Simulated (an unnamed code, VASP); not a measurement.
**HfS2 in VASP and in the unnamed code**

INCAR

```
SYSTEM = HfS2
PREC = Accurate
ENCUT = 400
EDIFF = 1E-6
ISMEAR = 0
SIGMA = 0.02
LREAL = .False.
LASPH = .True.
NELM = 120
ALGO = Normal
ISIF = 2
LWAVE = .False.
LCHARG = .False.
LDIPOL = .True.
IDIPOL = 3
DIPOL = 0.5 0.5 0.500
GGA = PE
IVDW = 12
NBANDS = 18
GGA_COMPAT = .False.
NELMDL = -8
```

Contents of KPOINTS:

```
Automatic mesh
0
Gamma
  9 9 1
  0 0 0
```

File POSCAR:

```
HfS2
1.0
    3.6910000000      0.0000000000      0.0000000000
   -1.8455000000      3.1964997654      0.0000000000
    0.0000000000      0.0000000000     32.0000000000
Hf S
1 2
Direct
    0.0000000000      0.0000000000      0.5000000000
    0.3333333333      0.6666666667      0.5454843750
    0.6666666667      0.3333333333      0.4545156250
```

Input for the unnamed code:

```yaml
crystal:
  lattice:
    - [3.691, 0.0, 0.0]
    - [-1.8455, 3.1964997654, 0.0]
    - [0.0, 0.0, 32.0]
  atoms:
    - { symbol: Hf, position: [0.0, 0.0, 0.5] }
    - { symbol: S, position: [0.3333333333, 0.6666666667, 0.545484375] }
    - { symbol: S, position: [0.6666666667, 0.3333333333, 0.454515625] }
  periodic: [true, true, false]
basis:
  ecutwfc: 420
kpoints:
  mp_grid: { grid: [9, 9, 1] }
hamiltonian:
  xc: pbe
  pseudopotentials: { kind: paw, paw: { folder: soft_1 } }
  dispersion: d3bj
scf:
  occupations: { method: gaussian, width: 0.02 }
output:
  forces: true
  stress: true
  eigenvalues: true
```

Alike in both runs: task single point; functional PBE; dispersion D3(BJ); k mesh 9 × 9 × 1; occupations gaussian, width 0.02 eV; no spin polarisation.

|  | VASP | unnamed code |
| --- | --- | --- |
| version | VASP 6.6.1 | unnamed code |
| potentials or method | VASP PAW PBE potentials, release 64 (Hf_pv, S), cutoff 400 eV | scalar-relativistic, plane waves, PAW |
| valence electrons in the cell | 22 | 38 |

|  | VASP | unnamed code | unnamed code less VASP |
| --- | --- | --- | --- |
| gap on the k mesh at the Fermi level (eV) | 1.38 | 1.38 | -0.009 |
| least direct gap on the mesh (eV) | 2.10 | 2.08 | -0.012 |
| rms of the force components (eV/Å) | 0.204 | 0.174 | -0.0300 |

Atom by atom the forces differ by 0.030 eV/Å (rms over components). VASP's potentials hold 22 valence electrons a cell and the unnamed code's 38, so a difference there can come from the potentials and not from the codes.

Spin-orbit coupling is off throughout.

Cost of the runs:

|  | VASP | unnamed code |
| --- | --- | --- |
| wall time | not given | 6.3 s |
| run on | 1 core | 1 thread |
| processor | Intel Xeon 6975P-C | Arm Neoverse V2 |
| launch command | `mpirun -np 1 vasp_std > vasp.out` | `dft run input.yaml --threads 1 --pin off --max-ram 3072MiB --backend cpu --events-out ev --progress --plain --runs-dir out` |

Each run was timed once on a host shared with other jobs, which can slow it. A run may also have computed things that aren't shown. The unnamed code was a development build.
